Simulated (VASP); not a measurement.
# KCl (Fm-3m) in VASP: further runs

KCl is run at these levels: r2SCAN, PBE; tasks: single point.

Everything below comes from runs of VASP 6.6.1. Logs are shortened: lines on timing, memory, paths and dates and some standing lists are left out, and cuts for length are marked.

## (1) The cell of the first run

The structure is cubic, space group Fm-3m (No. 225). The conventional cell has a = 6.293 Å, b = 6.293 Å, c = 6.293 Å, α = 90.00°, β = 90.00°, γ = 90.00°. K (site symmetry m-3m) has 6 Cl at 3.15 Å within 4.1 Å. Cl (site symmetry m-3m) has 6 K at 3.15 Å within 4.1 Å.

## (2) Single point, r2SCAN

Contents of POSCAR:

```
KCl
1.0
    4.4497810000      0.0000000000      0.0000000000
    2.2248905000      3.8536233873      0.0000000000
    2.2248905000      1.2845411291      3.6332309724
K Cl
1 1
Direct
    0.0000000000      0.0000000000      0.0000000000
    0.5000000000      0.5000000000      0.5000000000
```

Contents of INCAR.step1:

```
PREC = Accurate
ENCUT = 550
ISMEAR = 0
SIGMA = 0.01
LREAL = F
LASPH = T
NELM = 120
NBANDS = 15
GGA = PE
ALGO = Normal
EDIFF = 1E-5
LWAVE = T
LCHARG = F
GGA_COMPAT = F
```

Contents of INCAR.step2:

```
PREC = Accurate
ENCUT = 550
EDIFF = 1E-6
ISMEAR = 0
SIGMA = 0.01
LREAL = F
LASPH = T
NELM = 120
ALGO = Normal
ISIF = 2
LWAVE = F
LCHARG = F
METAGGA = R2SCAN
LMIXTAU = T
NBANDS = 15
ISTART = 1
GGA_COMPAT = F
```

Contents of KPOINTS:

```
regular mesh
0
Gamma
  3 3 3
```

Potentials or basis: VASP PAW PBE potentials, release 64 (K_sv, Cl).

Started as:

```bash
cat potpaw_PBE.64/K_sv/POTCAR potpaw_PBE.64/Cl/POTCAR > POTCAR
cp INCAR.step1 INCAR
mpirun -np 1 vasp_std > vasp.out
cp INCAR.step2 INCAR
mpirun -np 1 vasp_std > vasp.out
```

OUTCAR:

```text
PREC = Accurate
   ENCUT = 550
   EDIFF = 1E-6
   ISMEAR = 0
   LREAL = F
   LASPH = T
   NELM = 120
   ISIF = 2
   METAGGA = R2SCAN
   ISTART = 1

 ion  position               nearest neighbor table
   1  0.000  0.000  0.000-   2 3.15   2 3.15   2 3.15   2 3.15   2 3.15   2 3.15
   2  0.500  0.500  0.500-   1 3.15   1 3.15   1 3.15   1 3.15   1 3.15   1 3.15

  LATTYP: Found a face centered cubic cell.
 ALAT       =     6.2929406398

  Lattice vectors:

 A1 = (   4.4497810000,   0.0000000000,   0.0000000000)
 A2 = (   2.2248905000,   3.8536233873,   0.0000000000)
 A3 = (   2.2248905000,   1.2845411291,   3.6332309724)

Analysis of symmetry for initial positions (statically):
=====================================================================
 Subroutine PRICEL returns:
 Original cell was already a primitive cell.

 Routine SETGRP: Setting up the symmetry group for a
 face centered cubic supercell.

 Subroutine GETGRP returns: Found 48 space group operations
 (whereof 48 operations were pure point group operations)
 out of a pool of 48 trial point group operations.

The static configuration has the point symmetry O_h .

Analysis of symmetry for dynamics (positions and initial velocities):
=====================================================================
 Subroutine PRICEL returns:
 Original cell was already a primitive cell.

 Routine SETGRP: Setting up the symmetry group for a
 face centered cubic supercell.

 Subroutine GETGRP returns: Found 48 space group operations
 (whereof 48 operations were pure point group operations)
 out of a pool of 48 trial point group operations.

The dynamic configuration has the point symmetry O_h .

 Subroutine INISYM returns: Found 48 space group operations
 (whereof 48 operations are pure point group operations),
 and found     1 'primitive' translations

----------------------------------------------------------------------------------------

                                     Primitive cell

  volume of cell :      62.3018

  direct lattice vectors                    reciprocal lattice vectors
     4.449781000  0.000000000  0.000000000     0.224730161 -0.129748019 -0.091745704
     2.224890500  3.853623387  0.000000000     0.000000000  0.259496038 -0.091745704
     2.224890500  1.284541129  3.633230972     0.000000000  0.000000000  0.275237112

  length of vectors
     4.449781000  4.449781000  4.449781000     0.275237112  0.275237112  0.275237112

  position of ions in fractional coordinates (direct lattice)
     0.000000000  0.000000000  0.000000000
     0.500000000  0.500000000  0.500000000
[... 68 lines left out ...]
   NUPDOWN=      -1.0000    fix difference up-down
   EMIN   =  10.00;   EMAX   =-10.00  energy-range for DOS
   EFERMI =   0.00;   METHOD = LEGACY
   ISMEAR =     0;   SIGMA  =   0.01  broadening in eV -4-tet -1-fermi 0-gaus
   EFERMI_NEDOS =   21; number of points for ismear=-14 and -15
   IALGO  =     38    algorithm
   IMIX   =      4    mixing-type and parameters
     AMIX     =   0.40;   BMIX     =  1.00
     AMIX_MAG =   1.60;   BMIX_MAG =  1.00
  volume/ion in A,a.u.               =      31.15       210.22
  Fermi-wavevector in a.u.,A,eV,Ry     =   1.040594  1.966437 14.732868  1.082835
  Thomas-Fermi vector in A             =   2.175176
   LORBIT       =      0    0 simple, 1 ext, 2 COOP (PROOUT), +10 PAW based schemes
   METAGGA = R2SCAN    functional components
   LHFCALC =     F    Hartree Fock is set to
   AEXX    =    0.0000 exact exchange contribution
   IVDW    =     0    specifies the selected vdW correction
   LEPSILON=     F    determine dielectric tensor
   LRPA    =     F    only Hartree local field effects (RPA)
 non-spin polarized calculation
 Gauss-broadening in eV      SIGMA  =   0.01
  energy-cutoff  :      550.00
  volume of cell :       62.30
 maximum number of plane-waves:      1853
 NGX is ok and might be reduce to    36

 number of electron      16.0000001 magnetization

 Free energy of the ion-electron system (eV)
  ---------------------------------------------------
  ext. energy  EPLUGINS =         0.00000000
  ---------------------------------------------------
  free energy    TOTEN  =       -16.50447428 eV

  energy without entropy =      -16.50447428  energy(sigma->0) =      -16.50447428

 E-fermi :  -2.2015     XC(G=0):  -7.9523

 val. band max:       -2.2607022646   @ k =   0.0000   0.0000   0.0000
 cond. band min:       3.5670348477   @ k =   0.0000   0.0000   0.0000
 fundamental gap:      5.8277371123
 Fermi energy:        -2.2014641039

 k-point     1 :       0.0000    0.0000    0.0000
  band No.  band energies     occupation
      1     -30.5338      2.00000
      2     -14.9298      2.00000
      3     -13.2253      2.00000
      4     -13.2253      2.00000
      5     -13.2253      2.00000
      6      -2.2607      2.00000
      7      -2.2607      2.00000
      8      -2.2607      2.00000
      9       3.5670      0.00000
     10       6.7703      0.00000
     11       6.7703      0.00000
     12       6.7703      0.00000
     13       7.8129      0.00000
     14       7.8129      0.00000
[... 41 lines left out ...]
      2     -14.9628      2.00000
      3     -13.3234      2.00000
      4     -13.2522      2.00000
      5     -13.1284      2.00000
      6      -2.9510      2.00000
      7      -2.7615      2.00000
      8      -2.5746      2.00000
      9       5.9599      0.00000
     10       6.9949      0.00000
     11       8.3543      0.00000
     12       8.6173      0.00000
     13       9.1990      0.00000
     14      10.0636      0.00000
     15      11.0953      0.00000

------------------------ aborting loop because EDIFF is reached ----------------------------------------

  FORCE on cell =-STRESS in cart. coord.  units (eV):
  Direction    XX          YY          ZZ          XY          YZ          ZX
  --------------------------------------------------------------------------------------
  -------------------------------------------------------------------------------------
  Total        0.0053844      0.0053844      0.0053844     -0.0000000      0.0000000      0.0000000
  in kB        0.1384661      0.1384661      0.1384661     -0.0000000      0.0000000      0.0000000
  external PRESSURE =       0.1384661 kB  Pullay stress =       0.0000000 kB

 VOLUME and BASIS-vectors are now :
 -----------------------------------------------------------------------------
  energy-cutoff  :      550.00
  volume of cell :       62.30
      direct lattice vectors                 reciprocal lattice vectors
     4.449781000  0.000000000  0.000000000     0.224730161 -0.129748019 -0.091745704
     2.224890500  3.853623387  0.000000000     0.000000000  0.259496038 -0.091745704
     2.224890500  1.284541129  3.633230972     0.000000000  0.000000000  0.275237112

 POSITION                                       TOTAL-FORCE (eV/Angst)
 -----------------------------------------------------------------------------------
      0.00000      0.00000      0.00000         0.000000      0.000000      0.000000
      4.44978      2.56908      1.81662        -0.000000     -0.000000      0.000000
 -----------------------------------------------------------------------------------
    total drift:                                0.000000      0.000000      0.000000

  FREE ENERGIE OF THE ION-ELECTRON SYSTEM (eV)
  ---------------------------------------------------
  free  energy   TOTEN  =       -16.5044742793 eV

  energy  without entropy=      -16.5044742793  energy(sigma->0) =      -16.50447428
```

It took 65 s on 1 thread of Intel Xeon 8481C, shared host; peak memory 0.21 GiB.

What came out:

```yaml
Free_energy: -16.5045 eV
Pressure: 0.0 GPa
Band_gap_on_the_k_mesh: 5.83 eV
```

Caveat: the k points lie up to 0.58 Å⁻¹ apart; the PAW data sets were made with another functional, which shifts forces and pressure a little.

## (3) Single point, PBE

Contents of INCAR:

```
SYSTEM = KCl
PREC     = Accurate       ! precision mode
ENCUT    = 500            ! plane-wave cutoff, eV
EDIFF    = 1E-6           ! SCF threshold, eV
ISMEAR   = 0              ! smearing method
SIGMA    = 0.01           ! smearing width, eV
LREAL    = .False.        ! projectors in reciprocal space
LASPH    = .True.         ! aspherical terms in the spheres
NELM     = 120            ! most SCF steps
ALGO     = Normal         ! electronic algorithm
ISIF     = 2              ! what is computed and relaxed
LWAVE    = .False.        ! write WAVECAR
LCHARG   = .False.        ! write CHGCAR
GGA      = PE             ! functional
NBANDS   = 15             ! bands
GGA_COMPAT= .False.
```

Contents of KPOINTS:

```
regular mesh
0
Gamma
  3 3 3
  0 0 0
```

POSCAR is that of step 2.

Potentials or basis: VASP PAW PBE potentials, release 64 (K_sv, Cl).

Started as:

```bash
cat potpaw_PBE.64/K_sv/POTCAR potpaw_PBE.64/Cl/POTCAR > POTCAR
mpirun -np 1 vasp_std > vasp.out
```

OUTCAR:

```text
SYSTEM = KCl
   PREC = Accurate
   ENCUT = 500
   EDIFF = 1E-6
   ISMEAR = 0
   LREAL = .False.
   LASPH = .True.
   NELM = 120
   ISIF = 2
   GGA = PE

 ion  position               nearest neighbor table
   1  0.000  0.000  0.000-   2 3.15   2 3.15   2 3.15   2 3.15   2 3.15   2 3.15
   2  0.500  0.500  0.500-   1 3.15   1 3.15   1 3.15   1 3.15   1 3.15   1 3.15

  LATTYP: Found a face centered cubic cell.
 ALAT       =     6.2929406398

  Lattice vectors:

 A1 = (   4.4497810000,   0.0000000000,   0.0000000000)
 A2 = (   2.2248905000,   3.8536233873,   0.0000000000)
[... 235 lines left out ...]

  FORCE on cell =-STRESS in cart. coord.  units (eV):
  Direction    XX          YY          ZZ          XY          YZ          ZX
  --------------------------------------------------------------------------------------
  -------------------------------------------------------------------------------------
  Total        0.3102264      0.3102264      0.3102264     -0.0000000     -0.0000000      0.0000000
  in kB        7.9778965      7.9778965      7.9778965     -0.0000000     -0.0000000      0.0000000
  external PRESSURE =       7.9778965 kB  Pullay stress =       0.0000000 kB

 VOLUME and BASIS-vectors are now :
 -----------------------------------------------------------------------------
  energy-cutoff  :      500.00
  volume of cell :       62.30
      direct lattice vectors                 reciprocal lattice vectors
     4.449781000  0.000000000  0.000000000     0.224730161 -0.129748019 -0.091745704
     2.224890500  3.853623387  0.000000000     0.000000000  0.259496038 -0.091745704
     2.224890500  1.284541129  3.633230972     0.000000000  0.000000000  0.275237112

 POSITION                                       TOTAL-FORCE (eV/Angst)
 -----------------------------------------------------------------------------------
      0.00000      0.00000      0.00000         0.000000     -0.000000      0.000000
      4.44978      2.56908      1.81662        -0.000000      0.000000      0.000000
 -----------------------------------------------------------------------------------
    total drift:                               -0.000000      0.000000     -0.000000

  FREE ENERGIE OF THE ION-ELECTRON SYSTEM (eV)
  ---------------------------------------------------
  free  energy   TOTEN  =        -6.8006556924 eV

  energy  without entropy=       -6.8006556924  energy(sigma->0) =       -6.80065569
```

OSZICAR:

```text
N       E                     dE             d eps       ncg     rms          rms(c)
DAV:   1     0.950149620003E+02    0.95015E+02   -0.71812E+03   120   0.945E+02
DAV:   2    -0.157856117231E+01   -0.96594E+02   -0.90746E+02   155   0.227E+02
DAV:   3    -0.691365442755E+01   -0.53351E+01   -0.53162E+01   155   0.497E+01
DAV:   4    -0.709231553241E+01   -0.17866E+00   -0.17864E+00   188   0.871E+00
DAV:   5    -0.709353488632E+01   -0.12194E-02   -0.12194E-02   155   0.824E-01    0.333E+00
DAV:   6    -0.680187014559E+01    0.29166E+00   -0.41792E-01   148   0.326E+00    0.272E+00
DAV:   7    -0.678702661924E+01    0.14844E-01   -0.11301E-01   155   0.186E+00    0.158E+00
DAV:   8    -0.679947931727E+01   -0.12453E-01   -0.17815E-02   144   0.971E-01    0.211E-01
DAV:   9    -0.679997756989E+01   -0.49825E-03   -0.87088E-04   169   0.177E-01    0.105E-01
DAV:  10    -0.680064678597E+01   -0.66922E-03   -0.72806E-04   120   0.165E-01    0.247E-02
DAV:  11    -0.680065210992E+01   -0.53240E-05   -0.21119E-05   163   0.273E-02    0.484E-03
DAV:  12    -0.680065538574E+01   -0.32758E-05   -0.55751E-06   134   0.164E-02    0.733E-03
DAV:  13    -0.680065569239E+01   -0.30665E-06   -0.74912E-07   123   0.484E-03
   1 F= -.68006557E+01 E0= -.68006557E+01  d E =-.224582E-94
```

Run time: 5.1 s. Hardware: 1 thread of Intel Xeon 8481C, shared host; peak memory 0.17 GiB.

What came out:

```
Free energy            : -6.8007 eV
Pressure               : 0.8 GPa
Band gap on the k mesh : 5.18 eV
```

Caveat: the k points lie up to 0.58 Å⁻¹ apart.
